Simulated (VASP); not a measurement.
## Si16Ge (a cell with a defect): single point with PBE

Si16Ge (a cell with a defect):

```
Si Ge
1.0
     0.00000    5.43000    5.43000
     5.43000    0.00000    5.43000
     5.43000    5.43000    0.00000
Si Ge
16 1
Direct
  0.99636 0.09771 0.88301
  0.20801 0.07711 0.13475
  0.99978 0.01271 0.49287
  0.11657 0.19902 0.51958
  0.93326 0.40600 0.98589
  0.16395 0.77704 0.15890
  0.89169 0.60580 0.42488
  0.04679 0.65585 0.58944
  0.61959 0.90878 0.05609
  0.65778 0.16117 0.09948
  0.44846 0.07513 0.50316
  0.63302 0.11755 0.66254
  0.42722 0.52378 0.01077
  0.61191 0.58605 0.15198
  0.36663 0.46179 0.61147
  0.55257 0.65581 0.64959
  0.00270 0.75270 0.90296
```

- Program: VASP 6.6.1
- Task: single point
- Functional: PBE
- Potentials or basis: VASP PAW PBE potentials, release 64 (Si, Ge_d)
- Cutoff: 410 eV
- k mesh: 2 × 2 × 2
- Occupations: fermi-dirac, width 0.05 eV
- Spin: no spin polarisation

```
Pressure               : 3.6 GPa
Largest force          : 3.421 eV/Å
Band gap on the k mesh : zero (bands 39 and 40 overlap by 0.03 eV)
```

Forces in eV/Å, atoms in the order of the input:
```
Si   0.859  1.216  0.604
Si  -0.101 -0.691  0.604
Si  -0.871 -0.890 -1.484
Si   2.492 -1.319  1.922
Si  -2.041  0.997  0.922
Si   0.679 -0.927 -0.329
Si  -1.647  1.069  0.573
Si   0.262 -0.486 -1.462
Si   0.374 -2.184  0.324
Si   2.184  0.060 -1.228
Si  -2.083  2.444  1.124
Si   0.649 -0.747 -1.233
Si  -0.694  0.896  0.095
Si   0.933  0.152 -2.790
Si  -0.999  1.998  2.591
Si   0.678 -2.467 -0.391
Ge  -0.673  0.878  0.156
```

Stress tensor (GPa, compression positive):
```
 5.84 -1.77 -1.42
-1.77  1.17  4.43
-1.42  4.43  3.81
```

Levels at points of the mesh, in eV from the Fermi level:
| k point | band 37 | band 38 | band 39 | band 40 | band 41 | band 42 |
| --- | --- | --- | --- | --- | --- | --- |
| (0.00, 0.00, 0.00) | -0.47 | -0.21 | -0.11 | 0.06 | 0.25 | 0.38 |
| (0.50, 0.00, 0.00) | -0.98 | -0.34 | -0.20 | 0.21 | 0.80 | 0.83 |
| (0.00, 0.50, 0.00) | -0.69 | -0.60 | -0.45 | 0.28 | 0.47 | 0.66 |
| (0.00, 0.00, 0.50) | -0.91 | -0.36 | -0.14 | -0.01 | 0.23 | 0.66 |
| (0.50, 0.50, 0.50) | -0.98 | -0.53 | -0.11 | 0.13 | 0.33 | 0.58 |
| (0.50, 0.50, 0.00) | -0.84 | -0.67 | -0.39 | 0.52 | 0.58 | 1.03 |
| (0.00, 0.50, 0.50) | -0.89 | -0.31 | 0.01 | 0.42 | 0.74 | 0.99 |
| (0.50, 0.00, 0.50) | -1.03 | -0.50 | -0.14 | 0.32 | 0.51 | 0.78 |

Run time: 2.8 min on 1 thread of Intel Xeon 8481C (shared host), peak memory 0.4 GiB.

Caveat: the k points lie up to 0.50 Å⁻¹ apart; the atoms stand as in a frame of molecular dynamics.
